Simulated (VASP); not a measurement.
# Ge (C2/c) in VASP: single point with LDA

Aim: the single point of Ge with LDA.

Everything below comes from runs of VASP 6.6.1. Logs are shortened: lines on timing, memory, paths and dates and some standing lists are left out, and cuts for length are marked.

**1. The cell of the first run**

It takes space group C2/c (No. 15, monoclinic). The conventional cell has a = 5.228 Å, b = 5.818 Å, c = 3.911 Å, α = 90.00°, β = 131.94°, γ = 90.00°. Ge (site symmetry 2) has 4 Ge at 2.40 to 2.48 Å within 3.2 Å.

**2. Single point, LDA (atoms displaced along a vibrational mode, the cell strained)**

INCAR reads:

```
  ALGO = Normal
  EDIFF = 1E-7
  ENCUT = 520
  GGA = CA
  ISIF = 2
  ISMEAR = 0
  LASPH = T
  LCHARG = F
  LREAL = F
  LWAVE = F
  NBANDS = 21
  NELM = 100
  PREC = Accurate
  SIGMA = 0.15
```

KPOINTS reads:

```
k-points
0
Gamma
  14 14 14
```

POSCAR reads:

```
Ge
1.0
    0.0000000000      2.9090873871      2.6139625797
    2.9090873871      0.0000000000      2.6139625797
    2.9090873871      2.9090873871      0.0000000000
Ge
2
Direct
    0.5058348196      0.4941651804      0.4941651804
    0.7441651804      0.7558348196      0.7558348196
```

Potentials or basis: VASP PAW LDA potentials, release 64 (Ge_d).

Command:

```
$ cat potpaw_LDA.64/Ge_d/POTCAR > POTCAR
$ mpirun -np 1 vasp_std > vasp.out
```

OUTCAR:

```text
EDIFF = 1E-7
   ENCUT = 520
   GGA = CA
   ISIF = 2
   ISMEAR = 0
   LASPH = T
   LREAL = F
   NELM = 100
   PREC = Accurate

 ion  position               nearest neighbor table
   1  0.506  0.494  0.494-   2 2.40   2 2.40   2 2.48   2 2.48
   2  0.744  0.756  0.756-   1 2.40   1 2.40   1 2.48   1 2.48

  LATTYP: Found a body centered tetragonal cell.
 ALAT       =     4.1140708370
 C/A-ratio  =     1.2707426213

  Lattice vectors:

 A1 = (   0.0000000000,  -2.9090873871,  -2.6139625797)
 A2 = (   0.0000000000,   2.9090873871,  -2.6139625797)
 A3 = (   2.9090873871,   0.0000000000,   2.6139625797)

Analysis of symmetry for initial positions (statically):
=====================================================================
 Subroutine PRICEL returns:
 Original cell was already a primitive cell.

 Routine SETGRP: Setting up the symmetry group for a
 body centered tetragonal supercell.

 Subroutine GETGRP returns: Found  4 space group operations
 (whereof  2 operations were pure point group operations)
 out of a pool of 16 trial point group operations.

The static configuration has the point symmetry C_2 .
 The point group associated with its full space group is C_2h.

Analysis of symmetry for dynamics (positions and initial velocities):
=====================================================================
 Subroutine PRICEL returns:
 Original cell was already a primitive cell.

 Routine SETGRP: Setting up the symmetry group for a
 body centered tetragonal supercell.

 Subroutine GETGRP returns: Found  4 space group operations
 (whereof  2 operations were pure point group operations)
 out of a pool of 16 trial point group operations.

The dynamic configuration has the point symmetry C_2 .
 The point group associated with its full space group is C_2h.

 Subroutine INISYM returns: Found  4 space group operations
 (whereof  2 operations are pure point group operations),
 and found     1 'primitive' translations

----------------------------------------------------------------------------------------

                                     Primitive cell

  volume of cell :      44.2428

  direct lattice vectors                    reciprocal lattice vectors
     0.000000000  2.909087387  2.613962580    -0.171875208  0.171875208  0.191280474
     2.909087387  0.000000000  2.613962580     0.171875208 -0.171875208  0.191280474
     2.909087387  2.909087387  0.000000000     0.171875208  0.171875208 -0.191280474

  length of vectors
     3.910957657  3.910957657  4.114070837     0.309306311  0.309306311  0.309306311

  position of ions in fractional coordinates (direct lattice)
     0.505834820  0.494165180  0.494165180
     0.744165180  0.755834820  0.755834820

  ion indices of the primitive-cell ions
   primitive index   ion index
                 1           1
                 2           2

----------------------------------------------------------------------------------------

 KPOINTS: k-points

Automatic generation of k-mesh.
 Grid dimensions read from file:
 generate k-points for:   14   14   14

 Generating k-lattice:

  Cartesian coordinates                     Fractional coordinates (reciprocal lattice)
    -0.012276801  0.012276801  0.013662891     0.071428571  0.000000000  0.000000000
     0.012276801 -0.012276801  0.013662891     0.000000000  0.071428571  0.000000000
     0.012276801  0.012276801 -0.013662891     0.000000000  0.000000000  0.071428571

  Length of vectors
     0.022093308  0.022093308  0.022093308

  Shift w.r.t. Gamma in fractional coordinates (k-lattice)
     0.000000000  0.000000000  0.000000000

 Subroutine IBZKPT returns following result:
 ===========================================

 Found    744 irreducible k-points:

 Following reciprocal coordinates:
            Coordinates               Weight
  0.000000  0.000000  0.000000      1.000000
  0.071429 -0.000000  0.000000      4.000000
 -0.000000 -0.000000 -0.071429      4.000000
  0.142857 -0.000000  0.000000      4.000000
 -0.000000 -0.000000 -0.142857      4.000000
  0.214286 -0.000000  0.000000      4.000000
[... 16 lines left out ...]
  0.357143  0.071429  0.000000      4.000000
  0.071429  0.071429 -0.285714      4.000000
 [... further k-points ...]
   k-points           NKPTS =    744   k-points in BZ     NKDIM =    744   number of bands    NBANDS=     21
   number of dos      NEDOS =    301   number of ions     NIONS =      2
   total plane-waves  NPLWV =  28800
   dimension x,y,z NGX =    30 NGY =   30 NGZ =   32
   dimension x,y,z NGXF=    60 NGYF=   60 NGZF=   64
   ions per type =               2
   NGX,Y,Z   is equivalent  to a cutoff of  12.75, 12.75, 12.93 a.u.
   NGXF,Y,Z  is equivalent  to a cutoff of  25.50, 25.50, 25.86 a.u.
 SYSTEM =  unknown system
   PREC   = accura    normal or accurate (medium, high low for compatibility)
   ISTART =      0    job   : 0-new  1-cont  2-samecut
   ICHARG =      2    charge: 1-file 2-atom 10-const
   ISPIN  =      1    spin polarized calculation?
   LNONCOLLINEAR =      F non collinear calculations
   LSORBIT =      F    spin-orbit coupling
   LASPH  =      T    aspherical Exc in radial PAW
   ENCUT  =  520.0 eV  38.22 Ry    6.18 a.u.   7.27  7.27  7.65*2*pi/ulx,y,z
   NELM   =    100;   NELMIN=  2; NELMDL= -5     # of ELM steps
   EDIFF  = 0.1E-06   stopping-criterion for ELM
   LREAL  =      F    real-space projection
   EDIFFG = 0.1E-05   stopping-criterion for IOM
   NSW    =      0    number of steps for IOM
   IBRION =     -1    ionic relax: 0-MD 1-quasi-New 2-CG
   NFREE  =      0    steps in history (QN), initial steepest desc. (CG)
   ISIF   =      2    stress and relaxation
   ISYM   =      2    0-nonsym 1-usesym 2-fastsym
   POTIM  = 0.5000    time-step for ionic-motion
   TEBEG  =    0.0;   TEEND  =   0.0 temperature during run
   PSTRESS=    0.0 pullay stress
   NELECT =      28.0000    total number of electrons
   NUPDOWN=      -1.0000    fix difference up-down
   EMIN   =  10.00;   EMAX   =-10.00  energy-range for DOS
   EFERMI =   0.00;   METHOD = LEGACY
   ISMEAR =     0;   SIGMA  =   0.15  broadening in eV -4-tet -1-fermi 0-gaus
   EFERMI_NEDOS =   21; number of points for ismear=-14 and -15
   IALGO  =     38    algorithm
   IMIX   =      4    mixing-type and parameters
     AMIX     =   0.40;   BMIX     =  1.00
     AMIX_MAG =   1.60;   BMIX_MAG =  1.00
  volume/ion in A,a.u.               =      22.12       149.28
  Fermi-wavevector in a.u.,A,eV,Ry     =   1.405551  2.656106 26.879303  1.975573
  Thomas-Fermi vector in A             =   2.528001
   LORBIT       =      0    0 simple, 1 ext, 2 COOP (PROOUT), +10 PAW based schemes
   GGA     = CA    functional components
   LHFCALC =     F    Hartree Fock is set to
   AEXX    =    0.0000 exact exchange contribution
   IVDW    =     0    specifies the selected vdW correction
   LEPSILON=     F    determine dielectric tensor
   LRPA    =     F    only Hartree local field effects (RPA)
 non-spin polarized calculation
 Gauss-broadening in eV      SIGMA  =   0.15
  energy-cutoff  :      520.00
  volume of cell :       44.24
 maximum number of plane-waves:      1210
 NGX is ok and might be reduce to    30
   NGX = 15   NGY = 15   NGZ = 15

 number of electron      28.0000002 magnetization

 Free energy of the ion-electron system (eV)
  ---------------------------------------------------
  ext. energy  EPLUGINS =         0.00000000
  ---------------------------------------------------
  free energy    TOTEN  =       -10.30036751 eV

  energy without entropy =      -10.29847888  energy(sigma->0) =      -10.29942320

 E-fermi :   4.9669     XC(G=0): -10.4106

 val. band max:        4.9622424746   @ k =   0.4286   0.3571   0.0000
 cond. band min:       4.9716756481   @ k =   0.0714  -0.0000   0.0000
 fundamental gap:      0.0094331734
 Fermi energy:         4.9669369519

 k-point     1 :       0.0000    0.0000    0.0000
  band No.  band energies     occupation
      1     -20.0589      2.00000
      2     -20.0225      2.00000
      3     -20.0106      2.00000
      4     -19.9992      2.00000
      5     -19.9853      2.00000
      6     -19.7933      2.00000
[... 13 lines left out ...]
     20      13.5265      0.00000
     21      14.8922      0.00000

 k-point     2 :       0.0714   -0.0000    0.0000
  band No.  band energies     occupation
      1     -20.0604      2.00000
      2     -20.0254      2.00000
      3     -20.0119      2.00000
      4     -19.9943      2.00000
      5     -19.9811      2.00000
      6     -19.7970      2.00000
[... 13 lines left out ...]
     20      13.2135      0.00000
     21      14.1271      0.00000

 k-point     3 :      -0.0000   -0.0000   -0.0714
  band No.  band energies     occupation
      1     -20.0597      2.00000
      2     -20.0259      2.00000
      3     -20.0175      2.00000
      4     -19.9915      2.00000
      5     -19.9791      2.00000
      6     -19.7982      2.00000
[... 13 lines left out ...]
     20      13.1726      0.00000
     21      14.1290      0.00000

 k-point     4 :       0.1429   -0.0000    0.0000
  band No.  band energies     occupation
      1     -20.0643      2.00000
      2     -20.0301      2.00000
      3     -20.0124      2.00000
      4     -19.9847      2.00000
      5     -19.9718      2.00000
      6     -19.8068      2.00000
[... 13 lines left out ...]
     20      12.9254      0.00000
     21      13.6269      0.00000

 k-point     5 :      -0.0000   -0.0000   -0.1429
  band No.  band energies     occupation
      1     -20.0620      2.00000
      2     -20.0310      2.00000
      3     -20.0269      2.00000
      4     -19.9788      2.00000
      5     -19.9674      2.00000
      6     -19.8081      2.00000
[... 13 lines left out ...]
     20      12.8109      0.00000
     21      13.6863      0.00000
[... 382 lines left out ...]
     20      13.6901      0.00000
     21      14.2172      0.00000

 k-point    22 :       0.0714    0.0714   -0.2143
  band No.  band energies     occupation
      1     -20.0610      2.00000
      2     -20.0413      2.00000
      3     -20.0301      2.00000
      4     -19.9612      2.00000
      5     -19.9472      2.00000
      6     -19.8238      2.00000
[... 13 lines left out ...]
     20      13.5679      0.00000
     21      13.9587      0.00000

 k-point    23 :       0.3571    0.0714    0.0000
  band No.  band energies     occupation
      1     -20.0765      2.00000
      2     -20.0324      2.00000
      3     -19.9958      2.00000
      4     -19.9629      2.00000
      5     -19.9488      2.00000
      6     -19.8269      2.00000
[... 13 lines left out ...]
     20      14.5301      0.00000
     21      15.1901      0.00000

 k-point    24 :       0.0714    0.0714   -0.2857
  band No.  band energies     occupation
      1     -20.0655      2.00000
      2     -20.0443      2.00000
      3     -20.0300      2.00000
      4     -19.9528      2.00000
      5     -19.9407      2.00000
      6     -19.8299      2.00000
[... 13 lines left out ...]
     20      14.3839      0.00000
     21      14.9186      0.00000

 [... further k-points ...]

------------------------ aborting loop because EDIFF is reached ----------------------------------------

  FORCE on cell =-STRESS in cart. coord.  units (eV):
  Direction    XX          YY          ZZ          XY          YZ          ZX
  --------------------------------------------------------------------------------------
  -------------------------------------------------------------------------------------
  Total       -0.4525502     -0.4134651      1.2219336      0.0000000     -0.5845188      0.0000000
  in kB      -16.3883197    -14.9729228     44.2502050      0.0000000    -21.1673357      0.0000000
  external PRESSURE =       4.2963209 kB  Pullay stress =       0.0000000 kB

 VOLUME and BASIS-vectors are now :
 -----------------------------------------------------------------------------
  energy-cutoff  :      520.00
  volume of cell :       44.24
      direct lattice vectors                 reciprocal lattice vectors
     0.000000000  2.909087387  2.613962580    -0.171875208  0.171875208  0.191280474
     2.909087387  0.000000000  2.613962580     0.171875208 -0.171875208  0.191280474
     2.909087387  2.909087387  0.000000000     0.171875208  0.171875208 -0.191280474

 POSITION                                       TOTAL-FORCE (eV/Angst)
 -----------------------------------------------------------------------------------
      2.87514      2.90909      2.61396         0.734981      0.000000      0.000000
      4.39758      4.36363      3.92094        -0.734981      0.000000      0.000000
 -----------------------------------------------------------------------------------
    total drift:                               -0.000000     -0.000000     -0.000000

  FREE ENERGIE OF THE ION-ELECTRON SYSTEM (eV)
  ---------------------------------------------------
  free  energy   TOTEN  =       -10.3003675126 eV

  energy  without entropy=      -10.2984788850  energy(sigma->0) =      -10.29942320
```

It took 9.8 min on 1 thread of Intel Xeon Platinum 8559C (Emerald Rapids), shared host; peak memory 0.58 GiB.

Results:

* Free energy: -10.3004 eV
* Pressure: 0.4 GPa
* Largest force: 0.735 eV/Å
* Band gap on the k mesh: zero (bands 14 and 15 overlap by 0.51 eV)

Forces in eV/Å, atoms in the order of the input:
```
Ge   0.735  0.000  0.000
Ge  -0.735  0.000  0.000
```

Levels at points of the mesh, in eV from the Fermi level:
```csv
k point,band 10,band 11,band 12,band 13,band 14,band 15,band 16,band 17,band 18,band 19
"(0.00, 0.00, 0.00)",-24.71,-12.99,-0.38,-0.25,-0.04,0.60,2.13,2.74,2.86,6.29
"(0.50, 0.00, 0.00)",-24.68,-10.92,-7.55,-1.85,-1.08,-0.16,3.18,4.38,7.07,10.07
"(0.00, 0.00, 0.50)",-24.68,-10.74,-7.94,-1.97,-0.89,0.03,3.49,4.25,7.18,9.79
"(0.50, 0.50, 0.00)",-24.70,-8.68,-8.68,-3.63,-3.63,0.09,0.09,9.61,9.61,11.73
"(0.50, 0.00, 0.50)",-24.67,-9.19,-9.19,-2.86,-2.86,0.93,0.93,9.00,9.00,10.87
"(0.00, 0.50, 0.50)",-24.67,-9.43,-8.94,-2.97,-2.78,0.76,1.12,8.84,9.14,10.65
```

Caveat: the cell differs from its parent crystal (atoms displaced along a vibrational mode, the cell strained); the stress differs along the axes, from -2 to 4 GPa; semilocal functionals underestimate gaps, and a narrow one can read as zero.
